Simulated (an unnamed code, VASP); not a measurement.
## One calculation of SnO, two programs

```
CELL_PARAMETERS angstrom
3.76576 0.00000 0.00000
0.00000 3.76576 0.00000
0.00000 0.00000 4.88900
ATOMIC_POSITIONS crystal
Sn 0.00000 0.50000 0.24560
Sn 0.50000 0.00000 0.75440
O 0.00000 0.00000 0.00000
O 0.50000 0.50000 0.00000
```

Alike in both runs: task single point; functional LDA; k mesh 10 × 10 × 8; occupations gaussian, width 0.15 eV; no spin polarisation.

```csv
,VASP,unnamed code
version,VASP 6.6.1,unnamed code
potentials or method,"VASP PAW LDA potentials, release 64 (Sn_d, O_h)","scalar-relativistic, plane waves, PAW"
plane-wave cutoff (eV),1340,520
valence electrons in the cell,40,40
```

VASP gave:

| Item | Value |
| --- | --- |
| gap on the k mesh at the Fermi level (eV) | none |
| pressure (GPa) | -3.8 |
| traceless stress, the component that is largest in VASP (GPa) | -2.09 |
| rms of the force components (eV/Å) | 0.328 |

Task: Estimate the unnamed code's values.

Result: gap on the k mesh at the Fermi level (eV): none; pressure (GPa): -4.1; traceless stress, the component that is largest in VASP (GPa): -2.12; rms of the force components (eV/Å): 0.376.

The unnamed code warns that its potentials were made for another functional, while VASP's fit it. LDA's correlation is that of Perdew and Zunger in VASP and of Perdew and Wang (1992) in the unnamed code. Atom by atom the forces differ by 0.048 eV/Å (rms over components). A gap of «none» marks a metal or a gap that the smearing closes.

Cost of the runs:

|  | VASP | unnamed code |
| --- | --- | --- |
| wall time | not given | 14 s |
| run on | 1 core | 1 thread |
| processor | Intel Xeon 6975P-C (Granite Rapids) | AMD EPYC 7R43 (Zen 3) |
| launch command | `mpirun -np 1 vasp_std > vasp.out` | `dft run input.yaml --threads 1 --pin off --max-ram 2048MiB --backend cpu --events-out ev --progress --plain --runs-dir out` |

Each time is that of a single run on a host shared with other jobs, which can slow it. A run may also have computed things that aren't shown. The unnamed code was a development build. These times show the scale of the cost.
